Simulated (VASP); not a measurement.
Set up this calculation in VASP 6.6.1, as the native input.

| Property | Result |
| --- | --- |
| Task | relaxation of cell and atoms |
| Functional | PBE |
| Potentials or basis | VASP PAW PBE potentials, release 64 (Co) |
| Cutoff | 600 eV |
| k mesh | 6 × 6 × 6 |
| Occupations | gaussian, width 0.1 eV |
| Spin | collinear spin, ferromagnetic start |
| Starting moments | [2.3, 2.3] μB |
| Dipole correction | no |
| Further INCAR settings | ALGO = Normal; EDIFF = 1e-06; IBRION = 2; EDIFFG = -0.05; NSW = 80; ISIF = 3 |

The structure of Co lies in POSCAR:

```
Co
1.0
    0.0000000000      3.1162628961      3.1162628961
    3.1162628961      0.0000000000      3.1162628961
    3.1162628961      3.1162628961      0.0000000000
Co
2
Direct
    0.0000000000      0.0000000000      0.0000000000
    0.2500000000      0.2500000000      0.2500000000
```

This isn't the form of Co at room conditions, which is hcp.

The input as run:

INCAR

```
SYSTEM = Co
  PREC = Accurate
  ENCUT = 600
  EDIFF = 1E-6
  ISMEAR = 0
  SIGMA = 0.1
  LREAL = .False.
  LASPH = .True.
  NELM = 150
  ALGO = Normal
  ISIF = 3
  LWAVE = .False.
  LCHARG = .False.
  ISPIN = 2
  MAGMOM = 2.3 2.3
  LORBIT = 11
  LMAXMIX = 4
  GGA = PE
  IBRION = 2
  NSW = 80
  EDIFFG = -0.05
```

KPOINTS

```
Automatic mesh
0
Gamma
  6 6 6
  0 0 0
```

Potentials or basis: VASP PAW PBE potentials, release 64 (Co).

Run with:

```bash
$ cat potpaw_PBE.64/Co/POTCAR > POTCAR
$ mpirun -np 1 vasp_std > vasp.out
```

Results of the run:

- Relaxed volume: 16.20 Å³/atom
- Relaxed cell: a = 3.578 Å, b = 3.578 Å, c = 3.578 Å, α = 60.00°, β = 60.00°, γ = 60.00°
- Space group after relaxing (to 0.1 Å): Fd-3m (No. 227)
- Energy gained by relaxing: 1124.8 meV/atom
- Ionic steps: 6
- Pressure after relaxing: 0.0 GPa
- Net moment: -3.31 μB per cell
- Site moments: Co -1.66 μB
- Valence electrons inside the program's atomic spheres: Co 8.21

Caveat: the volume moved by over 15 % at a fixed basis, so the end points are rough.

Run time: 2.7 min on 1 thread of Oxide Virtual Turin-like Processor, with other jobs on the host, peak memory 0.23 GiB.
